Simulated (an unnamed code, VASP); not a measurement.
## Tl5Ga: VASP beside the unnamed code

```
Tl Ga
1.0
     6.40212    0.00000    0.00000
    -3.20106    5.54440    0.00000
     0.00000    0.00000    8.67442
Tl Ga
5 1
Cartesian
  0.0000 0.0000 2.7462
  0.0000 0.0000 5.9283
  3.2011 0.0000 0.0000
  -1.6005 2.7722 0.0000
  1.6005 2.7722 0.0000
  0.0000 0.0000 0.0000
```

Alike in both runs: functional PBE; k mesh 6 × 6 × 2; occupations gaussian, width 0.1 eV; no spin polarisation.

The unnamed code relaxed the structure, and its values are those at the end. VASP's run is a single point on that final structure, the one shown.

|  | VASP | unnamed code |
| --- | --- | --- |
| version | VASP 6.6.1 | unnamed code |
| potentials or method | VASP PAW PBE potentials, release 64 (Tl_d, Ga_d) | scalar-relativistic, plane waves, PAW |
| plane-wave cutoff (eV) | 520 | 420 |
| valence electrons in the cell | 78 | 78 |

The unnamed code gave:

- gap on the k mesh at the Fermi level (eV): none
- pressure (GPa): 0.1
- rms of the force components (eV/Å): 0.004

**Question.** Estimate VASP's values.

**Answer.** gap on the k mesh at the Fermi level (eV): none; pressure (GPa): 0.1; rms of the force components (eV/Å): 0.001.

A gap of «none» marks a metal or a gap that the smearing closes. With one functional, cell and mesh, what is left measures potentials, basis and numerics.

The k mesh is coarse, so the values compare programs but aren't converged. Neither program's run includes spin-orbit coupling.

Cost of the runs:

|  | VASP | unnamed code |
| --- | --- | --- |
| wall time | not given | 59 s |
| run on | 1 core | 1 thread |
| processor | Intel Xeon Platinum 8488C (Sapphire Rapids) | AMD EPYC 7B13 (Zen 3) |
| launch command | `mpirun -np 1 vasp_std > vasp.out` | `dft run input.yaml --threads 1 --pin off --max-ram 2560MiB --backend cpu --events-out ev --progress --plain --runs-dir out` |

Each time is that of a single run on a host shared with other jobs, which can slow it. The unnamed code's time covers its whole relaxation, of 8 steps. The unnamed code was a development build. These times show the scale of the cost.
